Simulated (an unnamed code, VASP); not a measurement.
One calculation of BeZn2Se3, two programs

INCAR

```
SYSTEM = BeZn2Se3
PREC = Accurate ; ENCUT = 520
EDIFF = 1E-6 ; ISMEAR = 0
SIGMA = 0.1 ; LREAL = .FALSE.
LASPH = .TRUE. ; NELM = 80
ALGO = Normal ; ISIF = 2
LWAVE = .FALSE. ; LCHARG = .FALSE.
GGA = PE ; NBANDS = 31
```

KPOINTS

```
Automatic mesh
0
G
  6 6 6
  0 0 0
```

POSCAR

```
BeZn2Se3
1.0
   -1.9264520500      1.9264520500      8.1732438500
    1.9264520500     -1.9264520500      8.1732438500
    1.9264520500      1.9264520500     -8.1732438500
Be Zn Se
1 2 3
Direct
    0.0000000000      0.0000000000      0.0000000000
    0.6666666700      0.6666666700      0.0000000000
    0.3333333300      0.3333333300      0.0000000000
    0.4166666700      0.9166666700      0.5000000000
    0.0833333300      0.5833333300      0.5000000000
    0.7500000000      0.2500000000      0.5000000000
```

Input for the unnamed code:

```yaml
crystal:
  lattice:
    - [-1.92645205, 1.92645205, 8.17324385]
    - [1.92645205, -1.92645205, 8.17324385]
    - [1.92645205, 1.92645205, -8.17324385]
  atoms:
    - { symbol: Be, position: [0.0, 0.0, 0.0] }
    - { symbol: Zn, position: [0.66666667, 0.66666667, 0.0] }
    - { symbol: Zn, position: [0.33333333, 0.33333333, 0.0] }
    - { symbol: Se, position: [0.41666667, 0.91666667, 0.5] }
    - { symbol: Se, position: [0.08333333, 0.58333333, 0.5] }
    - { symbol: Se, position: [0.75, 0.25, 0.5] }
basis:
  ecutwfc: 420
kpoints:
  mp_grid: { grid: [6, 6, 6] }
hamiltonian:
  xc: pbe
scf:
  occupations: { method: gaussian, width: 0.1 }
  lower_state_search: "off"
output:
  forces: true
  stress: true
  eigenvalues: true
```

Alike in both runs: task single point; functional PBE; k mesh 6 × 6 × 6; occupations gaussian, width 0.1 eV; no spin polarisation.

|  | VASP | unnamed code |
| --- | --- | --- |
| version | VASP 6.6.1 | unnamed code |
| potentials or method | VASP PAW PBE potentials, release 64 (Be, Zn, Se) | scalar-relativistic, plane waves, PAW |
| plane-wave cutoff (eV) | 520 | 420 |
| valence electrons in the cell | 44 | 74 |

The unnamed code gave:

* gap on the k mesh at the Fermi level (eV): 2.20
* least direct gap on the mesh (eV): 2.20
* pressure (GPa): 5.3
* rms of the force components (eV/Å): 0.596

Task: What did VASP give for the same quantities?

Result: gap on the k mesh at the Fermi level (eV): 2.21; least direct gap on the mesh (eV): 2.21; pressure (GPa): 5.5; rms of the force components (eV/Å): 0.604.

Atom by atom the forces differ by 0.008 eV/Å (rms over components). VASP's potentials hold 44 valence electrons a cell and the unnamed code's 74, so a difference there can come from the potentials and not from the codes.

How long it took:

|  | unnamed code | VASP |
| --- | --- | --- |
| wall time | 31 s | not given |
| run on | 1 thread | 1 core |
| processor | Intel Xeon at 2.5 GHz (Skylake/Cascade Lake) | Intel Xeon 8259CL |
| launch command | `dft run input.yaml --threads 1 --pin off --max-ram 2560MiB --backend cpu --events-out ev --progress --plain --runs-dir out` | `mpirun -np 1 vasp_std > vasp.out` |

Each run was timed once on a shared host, so it is rough. A run may also have computed things that aren't shown. The unnamed code was a development build.
